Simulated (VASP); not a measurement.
Here is a VASP 6.6.1 calculation.

Contents of INCAR:

```
SYSTEM = In2Bi
PREC     = Accurate       ! precision mode
ENCUT    = 520            ! plane-wave cutoff, eV
EDIFF    = 1E-6           ! SCF threshold, eV
ISMEAR   = 1              ! smearing method
SIGMA    = 0.1            ! smearing width, eV
LREAL    = .FALSE.        ! projectors in reciprocal space
LASPH    = .TRUE.         ! aspherical terms in the spheres
NELM     = 80             ! most SCF steps
ALGO     = Normal         ! electronic algorithm
ISIF     = 2              ! what is computed and relaxed
LWAVE    = .FALSE.        ! write WAVECAR
LCHARG   = .FALSE.        ! write CHGCAR
NBANDS   = 28             ! bands
```

KPOINTS

```
regular mesh
0
G
  6 6 9
  0 0 0
```

File POSCAR:

```
In2Bi
1.0
    5.6494701629      0.0000000000      0.0000000000
   -2.8247350815      4.8925846790      0.0000000000
    0.0000000000      0.0000000000      3.3303156054
In Bi
2 1
Direct
    0.6666666667      0.3333333333      0.5000000000
    0.3333333333      0.6666666667      0.5000000000
    0.0000000000      0.0000000000      0.0000000000
```

Potentials or basis: VASP PAW LDA potentials, release 64 (In_d, Bi_d).

Command:

```sh
$ cat potpaw_LDA.64/In_d/POTCAR potpaw_LDA.64/Bi_d/POTCAR > POTCAR
$ mpirun -np 1 vasp_std > vasp.out
```

Q: What does it give for the pressure?

A: -4.4 GPa.

Q: Predict the band gap on the k mesh.

A: Zero (an odd number of electrons rules out a gap without spin polarisation).

Stress tensor (GPa, compression positive):
```
-4.89  0.00  0.00
 0.00 -4.89  0.00
 0.00  0.00 -3.29
```

Caveat: the cell stands under tension; spin-orbit coupling is left out, which moves the levels of the heavy elements.

A run of the LDA single point behind this (3 atoms in its input) needed 37 s of wall time on one MPI rank of Intel Xeon 6975P-C (Granite Rapids). The host was shared with other jobs.
